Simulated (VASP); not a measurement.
A run of VASP 6.6.1 is set up as follows.

File INCAR:

```
SYSTEM = Sb
PREC     = Accurate       ! precision mode
ENCUT    = 400            ! plane-wave cutoff, eV
EDIFF    = 1E-6           ! SCF threshold, eV
ISMEAR   = 0              ! smearing method
SIGMA    = 0.03           ! smearing width, eV
LREAL    = .False.        ! projectors in reciprocal space
LASPH    = .True.         ! aspherical terms in the spheres
NELM     = 120            ! most SCF steps
ALGO     = Normal         ! electronic algorithm
ISIF     = 2              ! what is computed and relaxed
LWAVE    = .False.        ! write WAVECAR
LCHARG   = .False.        ! write CHGCAR
LDIPOL   = .True.       
IDIPOL   = 3            
DIPOL    = 0.5 0.5 0.289
GGA      = RE             ! functional
IVDW     = 12             ! dispersion correction
NBANDS   = 22             ! bands
GGA_COMPAT= .False.      
NELMDL   = -8
```

File KPOINTS:

```
Automatic mesh
0
Gamma
  12 12 1
  0 0 0
```

The input POSCAR:

```
Sb
1.0
    4.0587741943      0.0000000000      0.0000000000
   -2.0293870972      3.5150015605      0.0000000000
    0.0000000000      0.0000000000     27.1000000030
Sb
2
Direct
    0.3333333333      0.6666666667      0.2580857499
    0.6666666667      0.3333333333      0.3194050250
```

Potentials or basis: VASP PAW PBE potentials, release 64 (Sb_d_GW).

The run is started by

```bash
$ cat potpaw_PBE.64/Sb_d_GW/POTCAR > POTCAR
$ mpirun -np 1 vasp_std > vasp.out
```

Task: What does it give for the dispersion energy per atom?

Result: -0.461 eV.

Task: Estimate the band gap on the k mesh.

Result: 1.17 eV (least direct gap 1.72 eV).

Caveat: spin-orbit coupling is left out, which moves the levels of the heavy elements.

Timing: the revPBE+D3(BJ) single point behind this (2 atoms in its input) took 4 min (wall time) on one MPI rank of AMD EPYC 7R43 (Zen 3). The host was shared, so the time is rough.
